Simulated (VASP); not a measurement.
# KTaO3 (Pm-3m) in VASP: single point with LDA

Aim: the single point of KTaO3 with LDA.

Everything below comes from runs of VASP 6.6.1. Logs are shortened: lines on timing, memory, paths and dates and some standing lists are left out, and cuts for length are marked.

**1. The cell of the first run**

Symmetry: Pm-3m, No. 221, cubic system. Conventional cell: a = 3.952 Å, b = 3.952 Å, c = 3.952 Å, α = 90.00°, β = 90.00°, γ = 90.00°. Within 3.7 Å of K (site symmetry m-3m) lie 12 O at 2.79 Å and 8 Ta at 3.42 Å. Ta (site symmetry m-3m) has 6 O at 1.98 Å within 2.6 Å. O (site symmetry 4/mmm) has 2 Ta at 1.98 Å within 2.6 Å.

**2. Single point, LDA**

Input file INCAR:

```
ALGO = Normal
EDIFF = 1E-6
ENCUT = 600
GGA_COMPAT = F
ISIF = 2
ISMEAR = 0
LASPH = T
LCHARG = F
LREAL = F
LWAVE = F
NBANDS = 27
NELM = 120
PREC = Accurate
SIGMA = 0.02
```

Input file KPOINTS:

```
k-points
0
Gamma
  8 8 8
```

Input file POSCAR:

```
KTaO3
1.0
    3.9519808036      0.0000000000      0.0000000000
    0.0000000000      3.9519808036      0.0000000000
    0.0000000000      0.0000000000      3.9519808036
K Ta O
1 1 3
Direct
    0.0000000000      0.0000000000      0.0000000000
    0.5000000000      0.5000000000      0.5000000000
    0.5000000000      0.5000000000      0.0000000000
    0.5000000000      0.0000000000      0.5000000000
    0.0000000000      0.5000000000      0.5000000000
```

Potentials or basis: VASP PAW LDA potentials, release 64 (K_sv, Ta_pv, O).

On the command line:

```sh
> cat potpaw_LDA.64/K_sv/POTCAR potpaw_LDA.64/Ta_pv/POTCAR potpaw_LDA.64/O/POTCAR > POTCAR
> mpirun -np 1 vasp_std > vasp.out
```

OUTCAR:

```text
EDIFF = 1E-6
   ENCUT = 600
   ISIF = 2
   ISMEAR = 0
   LASPH = T
   LREAL = F
   NELM = 120
   PREC = Accurate

 ion  position               nearest neighbor table
   1  0.000  0.000  0.000-   3 2.79   4 2.79   5 2.79   4 2.79   5 2.79   3 2.79   5 2.79   5 2.79
                             3 2.79   4 2.79   4 2.79   3 2.79   2 3.42   2 3.42   2 3.42   2 3.42
   2  0.500  0.500  0.500-   3 1.98   4 1.98   5 1.98   3 1.98   4 1.98   5 1.98   1 3.42   1 3.42
                             1 3.42   1 3.42   1 3.42   1 3.42   1 3.42   1 3.42
   3  0.500  0.500  0.000-   2 1.98   2 1.98   1 2.79   1 2.79   1 2.79   1 2.79
   4  0.500  0.000  0.500-   2 1.98   2 1.98   1 2.79   1 2.79   1 2.79   1 2.79
   5  0.000  0.500  0.500-   2 1.98   2 1.98   1 2.79   1 2.79   1 2.79   1 2.79

  LATTYP: Found a simple cubic cell.
 ALAT       =     3.9519808036

  Lattice vectors:

 A1 = (   3.9519808036,   0.0000000000,   0.0000000000)
 A2 = (   0.0000000000,   3.9519808036,   0.0000000000)
 A3 = (   0.0000000000,   0.0000000000,   3.9519808036)

Analysis of symmetry for initial positions (statically):
=====================================================================
 Subroutine PRICEL returns:
 Original cell was already a primitive cell.

 Routine SETGRP: Setting up the symmetry group for a
 simple cubic supercell.

 Subroutine GETGRP returns: Found 48 space group operations
 (whereof 48 operations were pure point group operations)
 out of a pool of 48 trial point group operations.

The static configuration has the point symmetry O_h .

Analysis of symmetry for dynamics (positions and initial velocities):
=====================================================================
 Subroutine PRICEL returns:
 Original cell was already a primitive cell.

 Routine SETGRP: Setting up the symmetry group for a
 simple cubic supercell.

 Subroutine GETGRP returns: Found 48 space group operations
 (whereof 48 operations were pure point group operations)
 out of a pool of 48 trial point group operations.

The dynamic configuration has the point symmetry O_h .

 Subroutine INISYM returns: Found 48 space group operations
 (whereof 48 operations are pure point group operations),
 and found     1 'primitive' translations

----------------------------------------------------------------------------------------

                                     Primitive cell

[... 92 lines left out ...]
   LSORBIT =      F    spin-orbit coupling
   LASPH  =      T    aspherical Exc in radial PAW
   ENCUT  =  600.0 eV  44.10 Ry    6.64 a.u.   7.89  7.89  7.89*2*pi/ulx,y,z
   NELM   =    120;   NELMIN=  2; NELMDL= -5     # of ELM steps
   EDIFF  = 0.1E-05   stopping-criterion for ELM
   LREAL  =      F    real-space projection
   EDIFFG = 0.1E-04   stopping-criterion for IOM
   NSW    =      0    number of steps for IOM
   IBRION =     -1    ionic relax: 0-MD 1-quasi-New 2-CG
   NFREE  =      0    steps in history (QN), initial steepest desc. (CG)
   ISIF   =      2    stress and relaxation
   ISYM   =      2    0-nonsym 1-usesym 2-fastsym
   POTIM  = 0.5000    time-step for ionic-motion
   TEBEG  =    0.0;   TEEND  =   0.0 temperature during run
   PSTRESS=    0.0 pullay stress
   NELECT =      38.0000    total number of electrons
   NUPDOWN=      -1.0000    fix difference up-down
   EMIN   =  10.00;   EMAX   =-10.00  energy-range for DOS
   EFERMI =   0.00;   METHOD = LEGACY
   ISMEAR =     0;   SIGMA  =   0.02  broadening in eV -4-tet -1-fermi 0-gaus
   EFERMI_NEDOS =   21; number of points for ismear=-14 and -15
   IALGO  =     38    algorithm
   IMIX   =      4    mixing-type and parameters
     AMIX     =   0.40;   BMIX     =  1.00
     AMIX_MAG =   1.60;   BMIX_MAG =  1.00
  volume/ion in A,a.u.               =      12.34        83.30
  Fermi-wavevector in a.u.,A,eV,Ry     =   1.392690  2.631803 26.389672  1.939586
  Thomas-Fermi vector in A             =   2.516409
   LORBIT       =      0    0 simple, 1 ext, 2 COOP (PROOUT), +10 PAW based schemes
   GGA     = CA    functional components
   LHFCALC =     F    Hartree Fock is set to
   AEXX    =    0.0000 exact exchange contribution
   IVDW    =     0    specifies the selected vdW correction
   LEPSILON=     F    determine dielectric tensor
   LRPA    =     F    only Hartree local field effects (RPA)
 non-spin polarized calculation
 Gauss-broadening in eV      SIGMA  =   0.02
  energy-cutoff  :      600.00
  volume of cell :       61.72
 maximum number of plane-waves:      2103
 NGX is ok and might be reduce to    32

 number of electron      37.9999981 magnetization

 Free energy of the ion-electron system (eV)
  ---------------------------------------------------
  ext. energy  EPLUGINS =         0.00000000
  ---------------------------------------------------
  free energy    TOTEN  =       -45.06563524 eV

  energy without entropy =      -45.06563524  energy(sigma->0) =      -45.06563524

 E-fermi :   1.8797     XC(G=0): -11.5703

 val. band max:        1.7155282339   @ k =   0.5000   0.5000   0.5000
 cond. band min:       3.7919835852   @ k =   0.0000   0.0000   0.0000
 fundamental gap:      2.0764553512
 Fermi energy:         1.8797151702

 k-point     1 :       0.0000    0.0000    0.0000
  band No.  band energies     occupation
      1     -32.0777      2.00000
      2     -32.0777      2.00000
      3     -32.0777      2.00000
      4     -25.1382      2.00000
      5     -15.6429      2.00000
      6     -14.8975      2.00000
[... 709 lines left out ...]
     26      12.3699      0.00000
     27      12.5153      0.00000

 [... further k-points ...]
[... 5 lines left out ...]
  --------------------------------------------------------------------------------------
  -------------------------------------------------------------------------------------
  Total        0.4477330      0.4477330      0.4477330     -0.0000000     -0.0000000      0.0000000
  in kB       11.6221159     11.6221159     11.6221159     -0.0000000     -0.0000000      0.0000000
  external PRESSURE =      11.6221159 kB  Pullay stress =       0.0000000 kB

 VOLUME and BASIS-vectors are now :
 -----------------------------------------------------------------------------
  energy-cutoff  :      600.00
  volume of cell :       61.72
      direct lattice vectors                 reciprocal lattice vectors
     3.951980804  0.000000000  0.000000000     0.253037666  0.000000000  0.000000000
     0.000000000  3.951980804  0.000000000     0.000000000  0.253037666  0.000000000
     0.000000000  0.000000000  3.951980804     0.000000000  0.000000000  0.253037666

 POSITION                                       TOTAL-FORCE (eV/Angst)
 -----------------------------------------------------------------------------------
      0.00000      0.00000      0.00000         0.000000      0.000000      0.000000
      1.97599      1.97599      1.97599         0.000000      0.000000      0.000000
      1.97599      1.97599      0.00000         0.000000      0.000000      0.000000
      1.97599      0.00000      1.97599         0.000000      0.000000      0.000000
      0.00000      1.97599      1.97599         0.000000      0.000000      0.000000
 -----------------------------------------------------------------------------------
    total drift:                                0.000000     -0.000000     -0.000000

  FREE ENERGIE OF THE ION-ELECTRON SYSTEM (eV)
  ---------------------------------------------------
  free  energy   TOTEN  =       -45.0656352373 eV

  energy  without entropy=      -45.0656352373  energy(sigma->0) =      -45.06563524
```

OSZICAR:

```text
N       E                     dE             d eps       ncg     rms          rms(c)
DAV:   1     0.361559593428E+03    0.36156E+03   -0.23105E+04  1890   0.162E+03
DAV:   2    -0.299569167180E+02   -0.39152E+03   -0.37705E+03  2139   0.437E+02
DAV:   3    -0.527216489516E+02   -0.22765E+02   -0.22636E+02  2486   0.101E+02
DAV:   4    -0.532863155932E+02   -0.56467E+00   -0.56370E+00  3228   0.141E+01
DAV:   5    -0.532899836138E+02   -0.36680E-02   -0.36672E-02  2444   0.107E+00    0.357E+01
DAV:   6    -0.454159766969E+02    0.78740E+01   -0.33773E+01  2247   0.395E+01    0.140E+01
DAV:   7    -0.451721675426E+02    0.24381E+00   -0.19061E+00  2516   0.873E+00    0.965E+00
DAV:   8    -0.450808168486E+02    0.91351E-01   -0.35994E-01  2264   0.490E+00    0.244E+00
DAV:   9    -0.450669294474E+02    0.13887E-01   -0.30924E-02  2409   0.139E+00    0.261E-01
DAV:  10    -0.450657355953E+02    0.11939E-02   -0.10260E-02  2561   0.655E-01    0.121E-01
DAV:  11    -0.450656394716E+02    0.96124E-04   -0.10191E-03  2454   0.198E-01    0.392E-02
DAV:  12    -0.450656351414E+02    0.43303E-05   -0.38761E-05  2600   0.520E-02    0.756E-03
DAV:  13    -0.450656352373E+02   -0.95944E-07   -0.25885E-06  2268   0.119E-02
   1 F= -.45065635E+02 E0= -.45065635E+02  d E =-.358651E-33
```

It took 65 s on 1 thread of Intel Xeon 8481C, shared host; peak memory 0.2 GiB.

What came out:

| Item | Value |
| --- | --- |
| Free energy | -45.0656 eV |
| Pressure | 1.2 GPa |
| Band gap on the k mesh | 2.08 eV (least direct gap 2.69 eV) |

Caveat: spin-orbit coupling is left out, which moves the levels of the heavy elements. A k mesh can miss the band edges.
